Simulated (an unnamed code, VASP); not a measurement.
**MnAs: VASP beside the unnamed code**

The input INCAR:

```
SYSTEM = MnAs
ALGO = Normal
EDIFF = 1E-6
ENCUT = 500
GGA = PE
GGA_COMPAT = .FALSE.
ISIF = 2
ISMEAR = 0
ISPIN = 2
LASPH = .TRUE.
LCHARG = .TRUE.
LELF = .TRUE.
LMAXMIX = 4
LORBIT = 11
LREAL = .FALSE.
LVHAR = .TRUE.
LWAVE = .FALSE.
MAGMOM = 3.5 3.5 0 0
NBANDS = 30
NELM = 200
PREC = Accurate
SIGMA = 0.1
```

File KPOINTS:

```
k-points
0
G
  6 6 4
  0 0 0
```

POSCAR

```
MnAs
1.0
    3.7100000000      0.0000000000      0.0000000000
   -1.8550000000      3.2129542480      0.0000000000
    0.0000000000      0.0000000000      5.6910000000
Mn As
2 2
Direct
    0.0000000000      0.0000000000      0.0000000000
    0.0000000000      0.0000000000      0.5000000000
    0.3333333330      0.6666666670      0.2500000000
    0.6666666670      0.3333333330      0.7500000000
```

Input for the unnamed code:

```yaml
crystal:
  lattice:
    - [3.71, 0.0, 0.0]
    - [-1.855, 3.212954248, 0.0]
    - [0.0, 0.0, 5.691]
  atoms:
    - { symbol: Mn, position: [0.0, 0.0, 0.0], spin: 3.5 }
    - { symbol: Mn, position: [0.0, 0.0, 0.5], spin: 3.5 }
    - { symbol: As, position: [0.333333333, 0.666666667, 0.25] }
    - { symbol: As, position: [0.666666667, 0.333333333, 0.75] }
basis:
  ecutwfc: 420
kpoints:
  mp_grid: { grid: [6, 6, 4] }
hamiltonian:
  xc: pbe
  pseudopotentials: { kind: paw }
scf:
  occupations: { method: gaussian, width: 0.1 }
  lower_state_search: "off"
output:
  forces: true
  stress: true
  eigenvalues: true
  populations: true
magnetization:
  spin_polarized: true
```

Alike in both runs: task single point; functional PBE; k mesh 6 × 6 × 4; occupations gaussian, width 0.1 eV; collinear spin.

|  | VASP | unnamed code |
| --- | --- | --- |
| version | VASP 6.6.1 | unnamed code |
| potentials or method | VASP PAW PBE potentials, release 64 (Mn_pv, As) | scalar-relativistic, plane waves, PAW |
| plane-wave cutoff (eV) | 500 | 420 |
| valence electrons in the cell | 36 | 60 |

```csv
,VASP,unnamed code,unnamed code less VASP
gap on the k mesh at the Fermi level (eV),none,none,-
pressure (GPa),-3.5,-3.6,-0.07
"traceless stress, the component that is largest in VASP (GPa)",-1.54,-1.57,-0.036
net moment per atom (μB),1.56,1.56,+0.002
size of the moment on the site where the two differ most (μB),3.19,3.15,-0.045
```

Site moments also hang on the region over which each program counts them. A gap of «none» marks a metal or a gap that the smearing closes. The functional is the same, so the differences come from potentials, cutoffs and numerics. VASP's potentials hold 36 valence electrons a cell and the unnamed code's 60, so a difference there can come from the potentials and not from the codes.

Time and hardware:

- unnamed code: 4.5 s of wall time on 2 threads of an Intel Xeon Platinum 8259CL (Skylake/Cascade Lake), started by `dft run input.yaml --threads 2 --pin off --max-ram 5120MiB --backend cpu --events-out ev --progress --plain --runs-dir out`.

Each time is that of a single run on a shared host, so it is rough. A time includes anything else that the run computed. The unnamed code was a development build. These times show the scale of the cost.
